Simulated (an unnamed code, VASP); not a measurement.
**AlP: VASP beside the unnamed code**

POSCAR

```
AlP
1.0
   -0.0273925721      2.7392572066      2.7392572066
    2.7392572066     -0.0273925721      2.7392572066
    2.7392572066      2.7392572066     -0.0273925721
Al P
1 1
Direct
   -0.0006988778     -0.0006988778     -0.0006988778
    0.2506988778      0.2506988778      0.2506988778
```

File INCAR.step1:

```
SYSTEM = AlP
PREC = Accurate ; ENCUT = 400
EDIFF = 1E-5 ; ISMEAR = 0
SIGMA = 0.01 ; LREAL = .FALSE.
LASPH = .TRUE. ; NELM = 120
ALGO = Normal ; ISIF = 2
LWAVE = .TRUE. ; LCHARG = .FALSE.
NBANDS = 11 ; GGA = PE
GGA_COMPAT = .FALSE.
```

INCAR.step2

```
SYSTEM = AlP
PREC = Accurate ; ENCUT = 400
EDIFF = 1E-6 ; ISMEAR = 0
SIGMA = 0.01 ; LREAL = .FALSE.
LASPH = .TRUE. ; NELM = 120
ALGO = Normal ; ISIF = 2
LWAVE = .FALSE. ; LCHARG = .FALSE.
GGA = PE ; LHFCALC = .TRUE.
HFSCREEN = 0.2079 ; PRECFOCK = Normal
NBANDS = 11 ; ISTART = 1
GGA_COMPAT = .FALSE.
```

File KPOINTS:

```
Automatic mesh
0
G
  6 6 6
  0 0 0
```

Input for the unnamed code:

```yaml
crystal:
  lattice:
    - [-0.0273925721, 2.7392572066, 2.7392572066]
    - [2.7392572066, -0.0273925721, 2.7392572066]
    - [2.7392572066, 2.7392572066, -0.0273925721]
  atoms:
    - { symbol: Al, position: [-0.0006988778, -0.0006988778, -0.0006988778] }
    - { symbol: P, position: [0.2506988778, 0.2506988778, 0.2506988778] }
kpoints:
  mp_grid: { grid: [6, 6, 6] }
  band_path:
    path:
      - [0.0, 0.0, 0.0]
      - [-0.5, -0.5, 0.0]
      - [-0.375, -0.375, 0.25]
      - [-0.375, 0.0, 0.375]
      - [0.0, 0.0, 0.5]
      - [-0.5, -0.25, 0.25]
      - [0.0, 0.5, 0.5]
    npoints: 1
hamiltonian:
  xc: hse06
scf:
  occupations: { method: fixed }
  n_extra_bands: 4
output:
  forces: true
  stress: true
  eigenvalues: true
```

Change from the starting cell: epitaxial_111 strain +1.0%.

Alike in both runs: task single point; functional HSE06; k mesh 6 × 6 × 6; no spin polarisation.

|  | VASP | unnamed code |
| --- | --- | --- |
| version | VASP 6.6.1 | unnamed code |
| potentials or method | VASP PAW PBE potentials, release 64 (Al, P) | plane waves, PAW |
| plane-wave cutoff (eV) | 400 | 420 |
| occupations | gaussian, width 0.01 eV | fixed |
| valence electrons in the cell | 8 | 8 |

```tsv
	VASP	unnamed code	unnamed code less VASP
gap on the k mesh at the Fermi level (eV)	2.23	2.23	-0.002
pressure (GPa)	-1.7	-1.4	+0.23
traceless stress, the component that is largest in VASP (GPa)	0.65	0.65	-0.001
```

The unnamed code's warnings: stress exchange threshold loose, stress scf threshold loose.

Cost of the runs:

- unnamed code: 20 s of wall time on 1 NVIDIA H100 GPU, with 2 threads of an AMD EPYC 7R13 (Zen 3).

Each run was timed once on a shared host, so it is rough. A time includes anything else that the run computed. The unnamed code was a development build. These times show the scale of the cost.
